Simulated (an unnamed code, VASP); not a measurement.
## One calculation of Si2O, two programs

Contents of INCAR:

```
  PREC = Accurate
  ENCUT = 600
  EDIFF = 1E-6
  ISMEAR = 0
  SIGMA = 0.1
  LREAL = F
  LASPH = T
  NELM = 100
  ALGO = Normal
  ISIF = 3
  LWAVE = F
  LCHARG = F
  GGA = PE
  IBRION = 2
  NSW = 90
  EDIFFG = -0.04
```

KPOINTS

```
regular mesh
0
Gamma
  6 6 6
```

Contents of POSCAR:

```
Si2O
1.0
   -3.2716576300      3.3590613200      1.9541120500
    3.2716576300     -3.3590613200      1.9541120500
    3.2716576300      3.3590613200     -1.9541120500
Si O
4 2
Direct
    0.8154078200      0.0676450300      0.9209450600
    0.8154078200      0.3944627600      0.2477627900
    0.1466999600      0.8944627600      0.0790549400
    0.1466999600      0.5676450300      0.7522372100
    0.5622307800      0.7878922100      0.2743385700
    0.5135536500      0.2878922100      0.7256614300
```

Input for the unnamed code:

```yaml
crystal:
  lattice:
    - [-3.27165763, 3.35906132, 1.95411205]
    - [3.27165763, -3.35906132, 1.95411205]
    - [3.27165763, 3.35906132, -1.95411205]
  atoms:
    - { symbol: Si, position: [0.81540782, 0.06764503, 0.92094506] }
    - { symbol: Si, position: [0.81540782, 0.39446276, 0.24776279] }
    - { symbol: Si, position: [0.14669996, 0.89446276, 0.07905494] }
    - { symbol: Si, position: [0.14669996, 0.56764503, 0.75223721] }
    - { symbol: O, position: [0.56223078, 0.78789221, 0.27433857] }
    - { symbol: O, position: [0.51355365, 0.28789221, 0.72566143] }
basis:
  ecutwfc: 420
kpoints:
  mp_grid: { grid: [6, 6, 6] }
hamiltonian:
  xc: pbe
scf:
  occupations: { method: gaussian, width: 0.1 }
  lower_state_search: "off"
output:
  forces: true
  stress: true
  eigenvalues: true
relax:
  adjacent_minimum: "off"
  f_tol: 0.04
  max_steps: 70
  cell: { stress_tol: 0.4 }
```

Alike in both runs: task relaxation of cell and atoms; functional PBE; k mesh 6 × 6 × 6; occupations gaussian, width 0.1 eV; no spin polarisation.

|  | VASP | unnamed code |
| --- | --- | --- |
| version | VASP 6.6.1 | unnamed code |
| potentials or method | VASP PAW PBE potentials, release 64 (Si, O), cutoff 600 eV | scalar-relativistic, plane waves, PAW |
| valence electrons in the cell | 28 | 28 |

The unnamed code gave:

| Quantity | Value |
| --- | --- |
| gap on the k mesh at the Fermi level, each at its own relaxed structure (eV) | none |
| relaxed volume (Å³/atom) | 18.88 |
| relaxed length of the cell vector where the two differ most in proportion (Å) | 5.934 |

Task: Which values does VASP return?

Result: gap on the k mesh at the Fermi level, each at its own relaxed structure (eV): none; relaxed volume (Å³/atom): 16.95; relaxed length of the cell vector where the two differ most in proportion (Å): 6.234.

A gap of «none» marks a metal or a gap that the smearing closes. One of these differences is far larger than is usual between the two programs; its cause wasn't traced.

Noted on VASP's run: the volume moved by over 15 %.

Cost of the runs:

|  | unnamed code | VASP |
| --- | --- | --- |
| wall time | 215 s | not given |
| run on | 1 thread | 1 core |
| processor | Arm Neoverse V2 | Intel Xeon 6975P-C (Granite Rapids) |
| launch command | `dft run input.yaml --threads 1 --pin off --max-ram 2560MiB --backend cpu --events-out ev --progress --plain --runs-dir out` | `mpirun -np 1 vasp_std > vasp.out` |

Each time is that of a single run on a host shared with other jobs, which can slow it. The unnamed code's time covers its whole relaxation, of 23 steps. The unnamed code was a development build.
